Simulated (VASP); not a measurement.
# Al24N23 (a cell with a defect): single point with PBE

The system is Al24N23 (a cell with a defect).

```
CELL_PARAMETERS angstrom
-4.66950 2.69594 4.98100
4.66950 -2.69594 4.98100
4.66950 8.08781 -4.98100
ATOMIC_POSITIONS crystal
Al 0.16155 0.01017 0.16645
Al 0.66622 0.49746 0.16691
Al 0.49741 0.82904 0.33280
Al 0.99971 0.33437 0.33431
Al 0.83400 0.66800 0.50136
Al 0.33387 0.16689 0.49839
Al 0.16684 0.50017 0.66693
Al 0.66678 0.00001 0.66669
Al 0.49918 0.33337 0.83237
Al 0.00215 0.83546 0.83518
Al 0.83192 0.16693 0.99941
Al 0.33129 0.66300 0.00077
Al 0.24047 0.40788 0.16634
Al 0.74502 0.91505 0.16688
Al 0.58515 0.24052 0.32354
Al 0.08173 0.75238 0.33319
Al 0.91863 0.08270 0.50167
Al 0.41676 0.58171 0.49899
Al 0.25305 0.91781 0.66968
Al 0.75003 0.41496 0.66400
Al 0.58339 0.74807 0.83209
Al 0.08432 0.24956 0.83454
Al 0.91486 0.58598 0.00018
Al 0.42760 0.08440 0.01078
N 0.85560 0.69065 0.16678
N 0.69234 0.01747 0.33604
N 0.18941 0.52714 0.33469
N 0.02735 0.85878 0.50264
N 0.52403 0.35357 0.49310
N 0.35830 0.68986 0.66619
N 0.85886 0.19044 0.66732
N 0.69094 0.52302 0.83091
N 0.19753 0.02732 0.84032
N 0.02064 0.35943 0.99849
N 0.52280 0.84882 0.99792
N 0.43651 0.59826 0.16676
N 0.93146 0.10799 0.16692
N 0.77622 0.44356 0.33525
N 0.27357 0.94317 0.33029
N 0.10803 0.27428 0.50011
N 0.60697 0.77374 0.50062
N 0.44108 0.10804 0.66570
N 0.94209 0.60915 0.66798
N 0.77455 0.94104 0.83361
N 0.27305 0.43994 0.83297
N 0.10976 0.77921 0.00304
N 0.60730 0.27508 0.99866
```

| Property | Result |
| --- | --- |
| Program | VASP 6.6.1 |
| Task | single point |
| Functional | PBE |
| Potentials or basis | VASP PAW PBE potentials, release 64 (Al, N) |
| Cutoff | 520 eV |
| k mesh | 2 × 2 × 2 |
| Occupations | gaussian, width 0.05 eV |
| Spin | collinear spin |

The pressure is 3.0 GPa, the largest force is 0.022 eV/Å and the band gap on the k mesh is 0.42 eV. The net moment is 1.00 μB per cell. The site moments are Al +0.03, -0.00, +0.00, +0.05, +0.01, +0.04 (each value once); N -0.00, +0.03, +0.02, +0.00, +0.04 (each value once) μB. The valence electrons inside the program's atomic spheres are Al 0.79, 0.81, 0.80, 0.78 (each value once); N 3.86, 3.87, 3.84, 3.85 (each value once).

Forces in eV/Å, atoms in the order of the input:
```
Al   0.016  0.008 -0.013
Al  -0.003 -0.001 -0.006
Al   0.006  0.008 -0.005
Al  -0.001 -0.002  0.010
Al  -0.002 -0.005 -0.003
Al   0.005 -0.002  0.004
Al  -0.004  0.000  0.005
Al   0.000  0.001  0.004
Al   0.000  0.007  0.002
Al   0.002 -0.002 -0.002
Al   0.004  0.003  0.006
Al  -0.002 -0.007  0.001
Al   0.006  0.003 -0.005
Al  -0.002  0.002  0.006
Al  -0.005 -0.010  0.013
Al  -0.007  0.011  0.005
Al   0.001 -0.009  0.000
Al   0.005  0.002  0.005
Al  -0.002 -0.003 -0.002
Al  -0.003  0.002 -0.002
Al   0.010  0.005  0.007
Al  -0.002 -0.005  0.002
Al   0.000 -0.003  0.003
Al  -0.009 -0.001  0.014
N    0.000  0.002 -0.007
N   -0.009 -0.008 -0.001
N    0.010 -0.001 -0.001
N    0.000 -0.005 -0.004
N    0.007 -0.002 -0.002
N    0.001 -0.002 -0.005
N    0.003  0.001 -0.003
N   -0.001  0.006 -0.002
N    0.011  0.009 -0.005
N   -0.004  0.002 -0.006
N   -0.004  0.007  0.000
N   -0.013  0.008  0.000
N    0.001 -0.010 -0.012
N    0.002 -0.002 -0.001
N   -0.008  0.002 -0.005
N   -0.003  0.003 -0.003
N   -0.005  0.000  0.002
N    0.001 -0.003  0.000
N    0.002 -0.002  0.002
N   -0.006 -0.002 -0.005
N    0.003  0.003 -0.002
N   -0.002 -0.003  0.006
N   -0.003 -0.002  0.007
```

Stress tensor (GPa, compression positive):
```
 3.41 -0.86 -0.77
-0.86  2.51  0.48
-0.77  0.48  3.14
```

Levels at points of the mesh, in eV from the valence-band top:
Spin up:
```csv
k point,band 91,band 92,band 93,band 94,band 95,band 96,band 97,band 98
"(0.00, 0.00, 0.00)",-3.63,-3.54,-3.41,-0.03,0.72,0.82,1.18,1.65
"(0.50, 0.00, 0.00)",-3.81,-3.79,-3.29,-0.44,0.75,1.02,2.20,2.27
"(0.00, 0.50, 0.50)",-3.81,-3.78,-3.28,0.00,0.52,0.77,1.99,2.27
"(0.00, 0.50, 0.00)",-3.81,-3.78,-3.28,0.00,0.52,0.77,1.99,2.28
"(0.50, 0.00, 0.50)",-3.80,-3.79,-3.29,-0.44,0.75,1.02,2.21,2.26
"(0.50, 0.50, 0.00)",-3.77,-3.75,-3.33,-0.32,0.72,0.90,2.63,2.78
"(0.00, 0.00, 0.50)",-3.67,-3.43,-3.21,-0.04,0.48,0.75,1.99,2.09
"(0.50, 0.50, 0.50)",-3.89,-3.85,-3.34,-0.30,0.67,0.96,1.95,2.12
```
Spin down:
| k point | band 91 | band 92 | band 93 | band 94 | band 95 | band 96 |
| --- | --- | --- | --- | --- | --- | --- |
| (0.00, 0.00, 0.00) | -3.62 | -3.41 | -3.29 | 0.79 | 0.85 | 1.00 |
| (0.50, 0.00, 0.00) | -3.79 | -3.78 | -3.06 | 0.42 | 0.89 | 1.13 |
| (0.00, 0.50, 0.50) | -3.80 | -3.77 | -3.06 | 0.55 | 0.86 | 0.97 |
| (0.00, 0.50, 0.00) | -3.80 | -3.77 | -3.06 | 0.55 | 0.85 | 0.97 |
| (0.50, 0.00, 0.50) | -3.79 | -3.78 | -3.06 | 0.42 | 0.89 | 1.13 |
| (0.50, 0.50, 0.00) | -3.76 | -3.73 | -3.09 | 0.54 | 0.83 | 1.01 |
| (0.00, 0.00, 0.50) | -3.66 | -3.42 | -3.00 | 0.58 | 0.72 | 0.97 |
| (0.50, 0.50, 0.50) | -3.87 | -3.85 | -3.10 | 0.59 | 0.77 | 1.08 |

It took 4.8 min on 1 × NVIDIA H100 80GB with 1 thread of AMD EPYC 7R13 Processor (Zen 3), with other jobs on the host, peak memory 1.9 GiB.

Caveat: the k points lie up to 0.46 Å⁻¹ apart.
